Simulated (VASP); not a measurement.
Set up this calculation in VASP 6.6.1, as the native input.

| Quantity | Value |
| --- | --- |
| Task | single point |
| Functional | PBEsol |
| Potentials or basis | VASP PAW PBE potentials, release 64 (Te, Pt) |
| Cutoff | 400 eV |
| k mesh | 9 × 6 × 1 |
| Occupations | gaussian, width 0.1 eV |
| Spin | no spin polarisation |
| Dipole correction | yes |
| Further INCAR settings | ALGO = Normal; EDIFF = 1e-06; NBANDS = 56; ISYM = 0; NELMDL = -8 |

The structure of Te2Pt lies in POSCAR:

```
Te2Pt
1.0
    4.0445688933      0.0000000000      0.0000000000
   -2.0222844467      6.2178826160      0.0000000000
    0.0000000000      0.0000000000     24.0948778303
Te Pt
8 4
Direct
    0.9681765872      0.9372672261      0.3087854643
    0.6976375330      0.3965028963      0.3276621941
    0.3221450083      0.6452567624      0.4358394993
    0.0408216416      0.0823748145      0.4471572053
    0.6658358579      0.3309401349      0.5528427748
    0.3845124807      0.7680581903      0.5641604991
    0.0090200262      0.0168122522      0.6723377940
    0.7384809443      0.4760478819      0.6912145554
    0.3376119112      0.6761051292      0.3264422740
    0.6814794378      0.3637237588      0.4402646191
    0.0251780616      0.0495911991      0.5597353664
    0.3690456367      0.7372100073      0.6735577542
```

These files were run (other wordings do the same):

INCAR

```
  PREC = Accurate
  ENCUT = 400
  EDIFF = 1E-6
  ISMEAR = 0
  SIGMA = 0.1
  LREAL = False
  LASPH = True
  NELM = 120
  ALGO = Normal
  ISIF = 2
  LWAVE = False
  LCHARG = False
  LDIPOL = True
  IDIPOL = 3
  DIPOL = 0.5 0.5 0.500
  GGA = PS
  NBANDS = 56
  ISYM = 0
  GGA_COMPAT = False
  NELMDL = -8
```

KPOINTS

```
regular mesh
0
Gamma
  9 6 1
```

Potentials or basis: VASP PAW PBE potentials, release 64 (Te, Pt).

The run is started by

```bash
$ cat potpaw_PBE.64/Te/POTCAR potpaw_PBE.64/Pt/POTCAR > POTCAR
$ mpirun -np 1 vasp_std > vasp.out
```

It gave:

```json
{"Largest force": "0.010 eV/Å", "Band gap on the k mesh": "zero (band 44 reaches 2.02 eV, above the bottom of band 45 at 1.14 eV)"}
```

Caveat: the PAW data sets were made with another functional, which shifts forces and pressure a little; spin-orbit coupling is left out, which moves the levels of the heavy elements.

Run time: 13 min on 1 thread of Intel(R) Xeon(R) 6975P-C (Granite Rapids), on a shared host, peak memory 0.81 GiB.
